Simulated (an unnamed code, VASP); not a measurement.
P in VASP and in the unnamed code

The input POSCAR:

```
P
1.0
    1.6477431241     -5.4650377251      0.0000000000
    1.6477431241      5.4650377251      0.0000000000
    0.0000000000      0.0000000000      4.5436355900
P
4
Direct
    0.9041431300      0.0958568700      0.5888151700
    0.0958568700      0.9041431300      0.4111848300
    0.5958568700      0.4041431300      0.0888151700
    0.4041431300      0.5958568700      0.9111848300
```

File INCAR.step1:

```
  PREC = Accurate
  ENCUT = 520
  EDIFF = 1E-5
  ISMEAR = -1
  SIGMA = 0.05
  LREAL = False
  LASPH = True
  NELM = 60
  ALGO = Normal
  ISIF = 2
  LWAVE = True
  NBANDS = 18
  GGA = PE
```

The input INCAR.step2:

```
  PREC = Accurate
  ENCUT = 520
  EDIFF = 1E-6
  ISMEAR = -1
  SIGMA = 0.05
  LREAL = False
  LASPH = True
  NELM = 60
  ALGO = Normal
  ISIF = 2
  LWAVE = False
  LCHARG = True
  METAGGA = R2SCAN
  LHFCALC = True
  AEXX = 0.25
  LMIXTAU = True
  PRECFOCK = Normal
  LELF = True
  LVHAR = True
  NBANDS = 18
  ISTART = 1
```

File KPOINTS:

```
regular mesh
0
Gamma
  4 4 3
```

input.yaml

```yaml
crystal:
  lattice:
    - [1.6477431241, -5.4650377251, 0.0]
    - [1.6477431241, 5.4650377251, 0.0]
    - [0.0, 0.0, 4.54363559]
  atoms:
    - { symbol: P, position: [0.90414313, 0.09585687, 0.58881517] }
    - { symbol: P, position: [0.09585687, 0.90414313, 0.41118483] }
    - { symbol: P, position: [0.59585687, 0.40414313, 0.08881517] }
    - { symbol: P, position: [0.40414313, 0.59585687, 0.91118483] }
hamiltonian:
  xc: r2scan0
  pseudopotentials: { kind: paw }
kpoints:
  mp_grid: { grid: [4, 4, 3] }
  band_path:
    path:
      - [[0.0, 0.0, 0.0], [0.2727265073, 0.2727265073, 0.0], [0.0, 0.5, 0.0], [0.0, 0.5, 0.5], [0.2727265073, 0.2727265073, 0.5], [0.0, 0.0, 0.5], [0.0, 0.0, 0.0], [-0.5, 0.5, 0.0], [-0.2727265073, 0.7272734927, 0.0], [-0.2727265073, 0.7272734927, 0.5], [-0.5, 0.5, 0.5], [-0.5, 0.5, 0.0]]
      - [[0.0, 0.0, 0.5], [-0.5, 0.5, 0.5]]
    npoints: 4
scf:
  occupations: { method: fermi_dirac, width: 0.05 }
  n_extra_bands: 10
output:
  forces: true
  stress: true
  eigenvalues: true
  fatbands: false
```

Alike in both runs: functional r2SCAN0; k mesh 4 × 4 × 3; occupations fermi-dirac, width 0.05 eV; no spin polarisation.

|  | VASP | unnamed code |
| --- | --- | --- |
| version | VASP 6.6.1 | unnamed code |
| potentials or method | VASP PAW PBE potentials, release 64 (P) | unnamed-code PAW |
| plane-wave cutoff (eV) | 520 | 500 |
| valence electrons in the cell | 20 | 20 |
| task | single point | band structure |

```tsv
	VASP	unnamed code	unnamed code less VASP
gap on the k mesh at the Fermi level (eV)	1.49	1.43	-0.054
least direct gap on the mesh (eV)	1.49	1.43	-0.054
pressure (GPa)	-1.6	-0.7	+0.89
traceless stress, the component that is largest in VASP (GPa)	1.29	1.37	+0.081
rms of the force components (eV/Å)	0.173	0.117	-0.0557
```

VASP's potentials were made for PBE, not for r2SCAN0. Atom by atom the forces differ by 0.066 eV/Å (rms over components).

The k mesh is coarse, so the values compare programs but aren't converged.

Cost of the runs:

|  | VASP | unnamed code |
| --- | --- | --- |
| wall time | not given | 11 min |
| run on | 1 core | 2 threads |
| processor | Intel Xeon Platinum 8259CL (Skylake/Cascade Lake) | Intel Xeon at 2.5 GHz (Skylake/Cascade Lake) |
| launch command | `mpirun -np 1 vasp_std > vasp.out` | `dft run input.yaml --threads 2 --pin off --max-ram 5632MiB --backend cpu --events-out ev --progress --plain --runs-dir out` |

Each time is that of a single run on a host shared with other jobs, which can slow it. A time includes anything else that the run computed. The unnamed code was a development build. These times show the scale of the cost.
